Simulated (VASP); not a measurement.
# Li3SeF (P1) in VASP: relaxation of cell and atoms with PBE

Aim: the relaxation of cell and atoms of Li3SeF with PBE.

Program: VASP 6.6.1. These are calculated values, not measurements. Logs are shortened: lines on timing, memory, paths and dates and some standing lists are left out, and cuts for length are marked.

**1. The cell of the first run**

The typed cell holds 10 atoms: a = 4.054 Å, b = 4.057 Å, c = 7.850 Å, α = 89.10°, β = 89.11°, γ = 92.58°.

**2. Relaxation of cell and atoms, PBE**

Input file INCAR:

```
SYSTEM = Li3SeF
  PREC = Accurate
  ENCUT = 600
  EDIFF = 1E-6
  ISMEAR = 0
  SIGMA = 0.1
  LREAL = .False.
  LASPH = .True.
  NELM = 60
  ALGO = Normal
  ISIF = 3
  LWAVE = .False.
  LCHARG = .False.
  GGA = PE
  IBRION = 2
  NSW = 80
  EDIFFG = -0.025
```

Input file KPOINTS:

```
regular mesh
0
Gamma
  4 4 2
  0 0 0
```

Input file POSCAR:

```
Li3SeF
1.0
    0.0314805084      4.0530871851     -0.0914548998
    0.0315287639     -0.0914548998      4.0558026696
    7.8499228377      0.0629610169      0.0630575278
Li Se F
6 2 2
Direct
    0.9462985264      0.9941561594      0.2532009862
    0.9551531163      0.9248883298      0.7338362766
    0.5848353593     -0.0068191025      0.5319175714
    0.5583186603      0.9954262095      0.9824914109
    1.0020109873      0.4486652778      0.5052900092
    1.0198013982      0.5286541648     -0.0000257762
    0.5275023498      0.5276437253      0.2643355361
    0.4581751936      0.5570857321      0.7121544898
   -0.0479447299     -0.0062156088      0.5276956781
   -0.0041508612      0.0365151127      0.9891038179
```

Potentials or basis: VASP PAW PBE potentials, release 64 (Li_sv, Se, F).

Launch:

```bash
> cat potpaw_PBE.64/Li_sv/POTCAR potpaw_PBE.64/Se/POTCAR potpaw_PBE.64/F/POTCAR > POTCAR
> mpirun -np 1 vasp_std > vasp.out
```

OUTCAR:

```text
SYSTEM = Li3SeF
   PREC = Accurate
   ENCUT = 600
   EDIFF = 1E-6
   ISMEAR = 0
   LREAL = .False.
   LASPH = .True.
   NELM = 60
   ISIF = 3
   GGA = PE
   IBRION = 2
   NSW = 80
   EDIFFG = -0.025

 ion  position               nearest neighbor table
   1  0.946  0.994  0.253-  10 2.08   9 2.16   7 2.48
   2  0.955  0.925  0.734-   9 1.64  10 2.07   3 2.22   8 2.46   4 2.54   8 2.59
   3  0.585  0.993  0.532-   9 1.49   2 2.22   8 2.28   5 2.45
   4  0.558  0.995  0.982-  10 1.78   2 2.54
   5  0.002  0.449  0.505-   9 1.85   9 2.24   3 2.45   8 2.51
   6  0.020  0.529  1.000-  10 2.00  10 2.07
   7  0.528  0.528  0.264-   1 2.48
   8  0.458  0.557  0.712-   3 2.28   2 2.46   5 2.51   2 2.59
   9  0.952  0.994  0.528-   3 1.49   2 1.64   5 1.85   1 2.16   5 2.24
  10  0.996  0.037  0.989-   4 1.78   6 2.00   6 2.07   2 2.07   1 2.08

  LATTYP: Found a triclinic cell.
 ALAT       =     4.0542410820
 B/A-ratio  =     2.1931411162
 C/A-ratio  =     1.0006696905
 COS(alpha) =     0.0067396461
 COS(beta)  =     0.0450273981
 COS(gamma) =     0.4697412550

  Lattice vectors:

 A1 = (   0.0314805084,   4.0530871851,  -0.0914548998)
 A2 = (   7.8814033461,   4.1160482020,  -0.0283973720)
 A3 = (  -0.0315287639,   0.0914548998,  -4.0558026696)

Analysis of symmetry for initial positions (statically):
=====================================================================
 Subroutine PRICEL returns:
 Original cell was already a primitive cell.

 Routine SETGRP: Setting up the symmetry group for a
 triclinic supercell.

 Subroutine GETGRP returns: Found  1 space group operations
 (whereof  1 operations were pure point group operations)
 out of a pool of  2 trial point group operations.

The static configuration has the point symmetry C_1 .

Analysis of symmetry for dynamics (positions and initial velocities):
=====================================================================
 Subroutine PRICEL returns:
 Original cell was already a primitive cell.

 Routine SETGRP: Setting up the symmetry group for a
 triclinic supercell.

 Subroutine GETGRP returns: Found  1 space group operations
 (whereof  1 operations were pure point group operations)
 out of a pool of  2 trial point group operations.

The dynamic configuration has the point symmetry C_1 .

 Subroutine INISYM returns: Found  1 space group operations
 (whereof  1 operations are pure point group operations),
 and found     1 'primitive' translations

----------------------------------------------------------------------------------------

                                     Primitive cell

  volume of cell :     128.9590

  direct lattice vectors                    reciprocal lattice vectors
     0.031480508  4.053087185 -0.091454900    -0.002024863  0.246867199  0.005582386
     0.031528764 -0.091454900  4.055802670    -0.002026502  0.005582386  0.246701951
     7.849922838  0.062961017  0.063057528     0.127406047 -0.001012432 -0.001013251

  length of vectors
     4.054241082  4.056956169  7.850428581     0.246938610  0.246773423  0.127414098

  position of ions in fractional coordinates (direct lattice)
     0.946298526  0.994156159  0.253200986
     0.955153116  0.924888330  0.733836277
     0.584835359  0.993180897  0.531917571
     0.558318660  0.995426210  0.982491411
     0.002010987  0.448665278  0.505290009
     0.019801398  0.528654165  0.999974224
     0.527502350  0.527643725  0.264335536
     0.458175194  0.557085732  0.712154490
     0.952055270  0.993784391  0.527695678
     0.995849139  0.036515113  0.989103818

  ion indices of the primitive-cell ions
   primitive index   ion index
                 1           1
                 2           2
                 3           3
                 4           4
                 5           5
                 6           6
                 7           7
                 8           8
                 9           9
                10          10

----------------------------------------------------------------------------------------

 KPOINTS: regular mesh

Automatic generation of k-mesh.
 Grid dimensions read from file:
 generate k-points for:    4    4    2

 Generating k-lattice:

  Cartesian coordinates                     Fractional coordinates (reciprocal lattice)
    -0.000506216  0.061716800  0.001395597     0.250000000  0.000000000 -0.000000000
    -0.000506626  0.001395597  0.061675488     0.000000000  0.250000000  0.000000000
     0.063703023 -0.000506216 -0.000506626    -0.000000000  0.000000000  0.500000000

  Length of vectors
     0.061734652  0.061693356  0.063707049

  Shift w.r.t. Gamma in fractional coordinates (k-lattice)
     0.000000000  0.000000000  0.000000000

 Subroutine IBZKPT returns following result:
 ===========================================

 Found     20 irreducible k-points:

 Following reciprocal coordinates:
            Coordinates               Weight
  0.000000  0.000000  0.000000      1.000000
  0.250000  0.000000 -0.000000      2.000000
  0.500000  0.000000 -0.000000      1.000000
  0.000000  0.250000  0.000000      2.000000
  0.250000  0.250000  0.000000      2.000000
  0.500000  0.250000  0.000000      2.000000
[... 12 lines left out ...]
  0.250000  0.500000  0.500000      2.000000
  0.500000  0.500000  0.500000      1.000000
   k-points           NKPTS =     20   k-points in BZ     NKDIM =     20   number of bands    NBANDS=     28
   number of dos      NEDOS =    301   number of ions     NIONS =     10
   total plane-waves  NPLWV =  65536
   dimension x,y,z NGX =    32 NGY =   32 NGZ =   64
   dimension x,y,z NGXF=    64 NGYF=   64 NGZF=  128
   ions per type =               6   2   2
   NGX,Y,Z   is equivalent  to a cutoff of  13.12, 13.11, 13.55 a.u.
   NGXF,Y,Z  is equivalent  to a cutoff of  26.24, 26.23, 27.11 a.u.
 SYSTEM =  Li3SeF
   PREC   = accura    normal or accurate (medium, high low for compatibility)
   ISTART =      0    job   : 0-new  1-cont  2-samecut
   ICHARG =      2    charge: 1-file 2-atom 10-const
   ISPIN  =      1    spin polarized calculation?
   LNONCOLLINEAR =      F non collinear calculations
   LSORBIT =      F    spin-orbit coupling
   LASPH  =      T    aspherical Exc in radial PAW
   ENCUT  =  600.0 eV  44.10 Ry    6.64 a.u.   8.10  8.10 15.68*2*pi/ulx,y,z
   NELM   =     60;   NELMIN=  2; NELMDL= -5     # of ELM steps
   EDIFF  = 0.1E-05   stopping-criterion for ELM
   LREAL  =      F    real-space projection
   EDIFFG = -.3E-01   stopping-criterion for IOM
   NSW    =     80    number of steps for IOM
   IBRION =      2    ionic relax: 0-MD 1-quasi-New 2-CG
   NFREE  =      1    steps in history (QN), initial steepest desc. (CG)
   ISIF   =      3    stress and relaxation
   ISYM   =      2    0-nonsym 1-usesym 2-fastsym
   POTIM  = 0.5000    time-step for ionic-motion
   TEBEG  =    0.0;   TEEND  =   0.0 temperature during run
   PSTRESS=    0.0 pullay stress
   NELECT =      44.0000    total number of electrons
   NUPDOWN=      -1.0000    fix difference up-down
   EMIN   =  10.00;   EMAX   =-10.00  energy-range for DOS
   EFERMI =   0.00;   METHOD = LEGACY
   ISMEAR =     0;   SIGMA  =   0.10  broadening in eV -4-tet -1-fermi 0-gaus
   EFERMI_NEDOS =   21; number of points for ismear=-14 and -15
   IALGO  =     38    algorithm
   IMIX   =      4    mixing-type and parameters
     AMIX     =   0.40;   BMIX     =  1.00
     AMIX_MAG =   1.60;   BMIX_MAG =  1.00
  volume/ion in A,a.u.               =      12.90        87.03
  Fermi-wavevector in a.u.,A,eV,Ry     =   1.143954  2.161759 17.804997  1.308630
  Thomas-Fermi vector in A             =   2.280647
   LORBIT       =      0    0 simple, 1 ext, 2 COOP (PROOUT), +10 PAW based schemes
   GGA     = PE    functional components
   LHFCALC =     F    Hartree Fock is set to
   AEXX    =    0.0000 exact exchange contribution
   IVDW    =     0    specifies the selected vdW correction
   LEPSILON=     F    determine dielectric tensor
   LRPA    =     F    only Hartree local field effects (RPA)
 conjugate gradient relaxation of ions
 non-spin polarized calculation
 Gauss-broadening in eV      SIGMA  =   0.10
  energy-cutoff  :      600.00
  volume of cell :      128.96
 maximum number of plane-waves:      4322
   NGX = 17   NGY = 17   NGZ = 31

--------------------------------------- Ionic step        1  -------------------------------------------

 number of electron      44.0000001 magnetization

 Free energy of the ion-electron system (eV)
  ---------------------------------------------------
  ext. energy  EPLUGINS =         0.00000000
  ---------------------------------------------------
  free energy    TOTEN  =       -39.04919854 eV

  energy without entropy =      -39.04919854  energy(sigma->0) =      -39.04919854

------------------------ aborting loop because EDIFF is reached ----------------------------------------

  FORCE on cell =-STRESS in cart. coord.  units (eV):
  Direction    XX          YY          ZZ          XY          YZ          ZX
  --------------------------------------------------------------------------------------
  -------------------------------------------------------------------------------------
  Total        4.7219529      8.2427771      2.1403622     -0.2000833      1.8472503     -1.8614247
  in kB       58.6651975    102.4076603     26.5917041     -2.4858204     22.9501028    -23.1262041
  external PRESSURE =      62.5548539 kB  Pullay stress =       0.0000000 kB
[... 113 lines left out ...]
  FREE ENERGIE OF THE ION-ELECTRON SYSTEM (eV)
  ---------------------------------------------------
  free  energy   TOTEN  =       -40.3247082963 eV

  energy  without entropy=      -40.3247082963  energy(sigma->0) =      -40.32470830

[... ionic steps 4 to 16 ...]

--------------------------------------- Ionic step       17  -------------------------------------------

 number of electron      44.0000039 magnetization

------------------------ aborting loop because EDIFF is reached ----------------------------------------

  FORCE on cell =-STRESS in cart. coord.  units (eV):
  Direction    XX          YY          ZZ          XY          YZ          ZX
  --------------------------------------------------------------------------------------
  -------------------------------------------------------------------------------------
  Total        0.0002983      0.0384110     -0.0413578      0.0230639     -0.0107198     -0.0005515
  in kB        0.0037588      0.4839667     -0.5210953      0.2905984     -0.1350665     -0.0069493
  external PRESSURE =      -0.0111233 kB  Pullay stress =       0.0000000 kB
[... 73 lines left out ...]
  energy  without entropy=      -40.9567975079  energy(sigma->0) =      -40.95679751

--------------------------------------- Ionic step       19  -------------------------------------------

 number of electron      44.0000063 magnetization

 Free energy of the ion-electron system (eV)
  ---------------------------------------------------
  ext. energy  EPLUGINS =         0.00000000
  ---------------------------------------------------
  free energy    TOTEN  =       -40.95745152 eV

  energy without entropy =      -40.95745152  energy(sigma->0) =      -40.95745152

 E-fermi :   3.1203     XC(G=0):  -9.2319

 val. band max:        2.6708893018   @ k =   0.0000   0.5000   0.0000
 cond. band min:       6.4489305232   @ k =   0.0000   0.0000   0.0000
 fundamental gap:      3.7780412214
 Fermi energy:         3.1202803370

 k-point     1 :       0.0000    0.0000    0.0000
  band No.  band energies     occupation
      1     -42.8306      2.00000
      2     -42.8124      2.00000
      3     -42.7938      2.00000
      4     -42.7804      2.00000
      5     -42.7775      2.00000
      6     -42.7749      2.00000
[... 646 lines left out ...]
  FREE ENERGIE OF THE ION-ELECTRON SYSTEM (eV)
  ---------------------------------------------------
  free  energy   TOTEN  =       -40.9574515199 eV

  energy  without entropy=      -40.9574515199  energy(sigma->0) =      -40.95745152

 reached required accuracy - stopping structural energy minimisation
```

It took 14 min on 1 thread of Intel Xeon Platinum 8259CL at 2.50GHz (Skylake/Cascade Lake), shared host; peak memory 0.3 GiB.

Results:

- Free energy: -40.9575 eV
- Relaxed volume: 12.71 Å³/atom
- Relaxed cell: a = 3.990 Å, b = 3.990 Å, c = 7.982 Å, α = 90.00°, β = 90.01°, γ = 89.99°
- Space group after relaxing (to 0.1 Å): Pm-3m (No. 221)
- Energy gained by relaxing: 190.8 meV/atom
- Ionic steps: 19
- Pressure after relaxing: 0.0 GPa
- Largest force after relaxing: 0.014 eV/Å
- Band gap on the k mesh: 3.78 eV (least direct gap 4.05 eV)

Forces on the atoms (eV/Å):
```
Li   0.004  0.002  0.002
Li  -0.001 -0.002 -0.001
Li   0.001  0.011 -0.008
Li   0.004  0.005 -0.007
Li   0.001 -0.002  0.003
Li   0.000 -0.011 -0.004
Se  -0.010 -0.006  0.007
Se   0.006  0.000  0.002
F   -0.006  0.006  0.010
F    0.000 -0.004 -0.003
```

Step by step:
| step | energy change (eV) | largest force (eV/Å) | pressure (GPa) | volume (Å³) |
| --- | --- | --- | --- | --- |
| 1 | 0.0000 | 4.7389 | 6.26 | 128.96 |
| 2 | -1.2599 | 1.2142 | -1.49 | 138.54 |
| 3 | -1.2755 | 1.1542 | -1.81 | 139.30 |
| 4 | -1.2922 | 1.0438 | -2.36 | 140.84 |
| 5 | -1.2942 | 1.0050 | -2.55 | 141.42 |
| 6 | -1.4944 | 0.7430 | -1.84 | 137.29 |
| 7 | -1.7158 | 0.5226 | 1.60 | 125.31 |
| 8 | -1.7237 | 0.4269 | 0.87 | 127.26 |
| 9 | -1.7934 | 0.2996 | 0.26 | 128.02 |
| 10 | -1.8490 | 0.1892 | -0.62 | 129.54 |
| 11 | -1.8716 | 0.1604 | -0.06 | 127.71 |
| 12 | -1.8789 | 0.1475 | 0.58 | 125.89 |
| 13 | -1.8935 | 0.1034 | 0.15 | 126.85 |
| 14 | -1.8970 | 0.1102 | -0.13 | 127.56 |
| 15 | -1.9032 | 0.0504 | -0.02 | 127.26 |
| 16 | -1.9043 | 0.0670 | 0.05 | 127.06 |
| 17 | -1.9069 | 0.0360 | 0.00 | 127.16 |
| 18 | -1.9076 | 0.0310 | -0.04 | 127.25 |
| 19 | -1.9083 | 0.0138 | 0.04 | 127.06 |

Final structure:
```yaml
crystal:
  lattice:
    - [-0.00004, 3.98972, 0.00166]
    - [-0.00078, -0.00082, 3.98990]
    - [7.98158, -0.00099, 0.00097]
  atoms:
    - { symbol: Li, position: [0.99889, 0.99922, 0.24992] }
    - { symbol: Li, position: [0.99981, 0.99988, 0.74996] }
    - { symbol: Li, position: [0.49850, 0.00082, 0.49995] }
    - { symbol: Li, position: [0.50054, 0.00221, 0.99956] }
    - { symbol: Li, position: [0.99913, 0.49944, 0.49992] }
    - { symbol: Li, position: [0.00309, 0.50066, 0.00004] }
    - { symbol: Se, position: [0.50041, 0.49899, 0.25033] }
    - { symbol: Se, position: [0.49980, 0.49959, 0.75003] }
    - { symbol: F, position: [0.99906, 0.99901, 0.50025] }
    - { symbol: F, position: [0.00078, 0.00018, 0.00003] }
```

Levels at points of the mesh, in eV from the valence-band top:
```
           k point  band 18  band 19  band 20  band 21  band 22  band 23  band 24  band 25  band 26  band 27
(0.00, 0.00, 0.00)    -0.67    -0.66    -0.66    -0.52    -0.52     3.78     4.92     5.11     5.59     5.59
(0.50, 0.00, 0.00)    -2.20    -2.20    -0.52    -0.52     0.00     4.05     4.07     4.92     5.11     6.39
(0.00, 0.50, 0.00)    -2.20    -2.20    -0.52    -0.52     0.00     4.05     4.07     4.92     5.11     6.39
(0.50, 0.50, 0.00)    -2.73    -2.73    -2.20    -2.20     0.00     4.06     4.07     6.17     6.18     6.18
(0.00, 0.00, 0.50)    -1.93    -0.60    -0.60    -0.59    -0.59     4.44     4.44     5.33     5.33     7.70
(0.50, 0.00, 0.50)    -2.56    -1.55    -1.55    -0.28    -0.28     4.48     4.48     5.02     5.02     6.50
(0.00, 0.50, 0.50)    -2.56    -1.55    -1.55    -0.28    -0.28     4.48     4.48     5.01     5.02     6.51
(0.50, 0.50, 0.50)    -2.46    -2.45    -2.45    -1.67    -1.67     4.66     4.66     6.23     6.24     6.24
```

Caveat: the cutoff is under 1.25 times the usual one of these potentials, so pressure, stress and relaxed cells hold a basis-set (Pulay) error. A k mesh can miss the band edges.
